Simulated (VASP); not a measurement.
Input of a VASP 6.6.1 run:

The input INCAR:

```
SYSTEM = C
PREC = Accurate
ENCUT = 600
EDIFF = 1E-6
ISMEAR = 0
SIGMA = 0.01
LREAL = Auto
LASPH = .True.
NELM = 120
ALGO = Normal
ISIF = 2
LWAVE = .False.
LCHARG = .False.
GGA = PE
NBANDS = 166
ISYM = 0
GGA_COMPAT = .False.
```

Contents of KPOINTS:

```
Automatic mesh
0
Gamma
  1 1 1
  0.5 0.5 0.5
```

Contents of POSCAR:

```
C
1.0
    7.1340000000      0.0000000000      0.0000000000
    0.0000000000      7.1340000000      0.0000000000
    0.0000000000      0.0000000000      7.1340000000
C
64
Direct
   -0.0027600000     -0.0003900000      0.0019600000
   -0.0011900000      0.0011600000      0.4980000000
    0.0003600000      0.2527300000      0.2495700000
    0.0019300000      0.2487700000      0.7511300000
   -0.0020200000      0.5003300000      0.0027000000
   -0.0004500000      0.5019000000      0.4987400000
    0.0011000000      0.7479400000      0.2503000000
    0.0026700000      0.7495100000      0.7518700000
    0.1237100000      0.1260700000      0.1229100000
    0.1252700000      0.1276400000      0.6244800000
    0.1268400000      0.3736800000      0.3760400000
    0.1228800000      0.3752400000      0.8776100000
    0.1244500000      0.6268100000      0.1236500000
    0.1260100000      0.6228500000      0.6252100000
    0.1275800000      0.8744200000      0.3767800000
    0.1236200000      0.8759800000      0.8728200000
    0.2501800000      0.0025500000      0.2493900000
    0.2517500000     -0.0014000000      0.7509500000
    0.2477900000      0.2501500000      0.0025200000
    0.2493600000      0.2517200000      0.4985600000
    0.2509200000      0.4977600000      0.2501200000
    0.2524900000      0.4993300000      0.7516900000
    0.2485300000      0.7508900000     -0.0022600000
    0.2500900000      0.7524600000      0.4993000000
    0.3766600000      0.1235000000      0.3758600000
    0.3727000000      0.1250600000      0.8774300000
    0.3742700000      0.3766300000      0.1234700000
    0.3758300000      0.3726700000      0.6250300000
    0.3774000000      0.6242400000      0.3766000000
    0.3734400000      0.6258000000      0.8726400000
    0.3750000000      0.8773700000      0.1242100000
    0.3765700000      0.8734100000      0.6257700000
    0.4976100000     -0.0000200000      0.0023400000
    0.4991800000      0.0015400000      0.4983800000
    0.5007400000      0.2475800000      0.2499500000
    0.5023100000      0.2491500000      0.7515100000
    0.4983500000      0.5007100000     -0.0024400000
    0.4999200000      0.5022800000      0.4991200000
    0.5014800000      0.7483200000      0.2506800000
    0.4975200000      0.7498900000      0.7522500000
    0.6240900000      0.1264500000      0.1232900000
    0.6256500000      0.1224900000      0.6248600000
    0.6272200000      0.3740600000      0.3764200000
    0.6232600000      0.3756200000      0.8724600000
    0.6248300000      0.6271900000      0.1240300000
    0.6263900000      0.6232300000      0.6255900000
    0.6224300000      0.8748000000      0.3771600000
    0.6240000000      0.8763600000      0.8732000000
    0.7505600000     -0.0025900000      0.2497700000
    0.7521300000     -0.0010200000      0.7513300000
    0.7481700000      0.2505300000     -0.0026200000
    0.7497400000      0.2521000000      0.4989400000
    0.7513000000      0.4981400000      0.2505000000
    0.7473400000      0.4997100000      0.7520700000
    0.7489100000      0.7512700000     -0.0018800000
    0.7504700000      0.7473100000      0.4996800000
    0.8770400000      0.1238800000      0.3762400000
    0.8730800000      0.1254400000      0.8722800000
    0.8746500000      0.3770100000      0.1238500000
    0.8762100000      0.3730500000      0.6254100000
    0.8722500000      0.6246200000      0.3769800000
    0.8738200000      0.6261800000      0.8730200000
    0.8753800000      0.8777500000      0.1245900000
    0.8769500000      0.8737900000      0.6261500000
```

Potentials or basis: VASP PAW PBE potentials, release 64 (C).

The run is started by

```bash
$ cat potpaw_PBE.64/C/POTCAR > POTCAR
$ mpirun -np 1 vasp_std > vasp.out
```

**Question.** Estimate the pressure.

**Answer.** 1.8 GPa.

**Question.** Predict the band gap on the k mesh.

**Answer.** 7.38 eV.

**Question.** Estimate the largest force.

**Answer.** 1.466 eV/Å.

Stress tensor (GPa, compression positive):
```
 1.85  0.06  0.02
 0.06  1.84 -0.12
 0.02 -0.12  1.86
```

Caveat: the k points lie up to 0.88 Å⁻¹ apart; a shifted mesh leaves out Γ, where band edges can lie; forces of over 1 eV/Å act on the atoms, so gaps and moduli don't describe the material at rest. A k mesh can miss the band edges.

The PBE single point behind this (64 atoms in its input) took 2.6 min (wall time) on one MPI rank of Intel Xeon 8481C. The host was shared with other jobs.
